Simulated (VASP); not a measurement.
Here is a VASP 6.6.1 calculation.

Contents of INCAR:

```
SYSTEM = Hf7TiO15
  PREC = Accurate
  ENCUT = 520
  EDIFF = 1E-6
  ISMEAR = -1
  SIGMA = 0.01
  LREAL = .False.
  LASPH = .True.
  NELM = 120
  ALGO = Normal
  ISIF = 2
  LWAVE = .False.
  LCHARG = .False.
  GGA = PE
  NBANDS = 103
  GGA_COMPAT = .False.
```

The input KPOINTS:

```
Automatic mesh
0
Gamma
  1 1 1
  0.25 0.25 0.25
```

Contents of POSCAR:

```
Hf7TiO15
1.0
   -0.8929106200      5.2124939800      5.2775973300
    4.2687115500      0.0000000000      5.2725637200
    5.1616221700      5.2124939800     -0.0050336100
Hf Ti O
7 1 15
Direct
    0.4464457122      0.2675890602      0.0095496346
    0.9440403565      0.7741238994      0.5110550410
    0.0115469409      0.7785767525      0.9471616963
    0.5091945799      0.2961545994      0.4426150566
    0.0791040294      0.2128085613      0.4892937494
    0.5541847169      0.7415006475      0.9828323100
    0.9861336841      0.2242598342      0.0555791737
    0.4805987127      0.7225828217      0.5646947727
    0.1383202173      0.8424381251      0.6093249627
    0.6337871312      0.3475738565      0.1062016371
    0.1062159117      0.4142045075      0.1451186712
    0.7525659534      0.6009733896      0.5746486250
    0.3577099800      0.6650203152      0.8932401458
    0.8639333342      0.1578008021      0.3997214586
    0.4066007562      0.0769277104      0.3600437743
    0.8946047846      0.5876401044      0.8712867513
    0.2995381376      0.0415308329      0.0303237302
    0.0165974035      0.1376295867      0.8052228262
    0.5259025207      0.6357339563      0.3040625626
    0.1875744929      0.4562054796      0.4786035427
    0.6953541818      0.9711223094      0.9503376949
    0.4654286463      0.3888224812      0.6924034823
    0.9590381854      0.8764961364      0.1998755751
```

Potentials or basis: VASP PAW PBE potentials, release 64 (Hf_pv, Ti_sv, O).

Command:

```console
$ cat potpaw_PBE.64/Hf_pv/POTCAR potpaw_PBE.64/Ti_sv/POTCAR potpaw_PBE.64/O/POTCAR > POTCAR
$ mpirun -np 1 vasp_std > vasp.out
```

**Question.** What does it give for the pressure?

**Answer.** -5.7 GPa.

**Question.** What does it give for the band gap on the k mesh?

**Answer.** 0.74 eV.

Stress tensor (GPa, compression positive):
```
-5.58 -0.40 -0.44
-0.40 -5.25 -0.41
-0.44 -0.41 -6.18
```

Caveat: the k points lie up to 0.55 Å⁻¹ apart; spin-orbit coupling is left out, which moves the levels of the heavy elements.

Timing: the PBE single point behind this (23 atoms in its input) needed 4.5 min on one MPI rank of Intel Xeon (Emerald Rapids). The host was shared, so the time is rough.
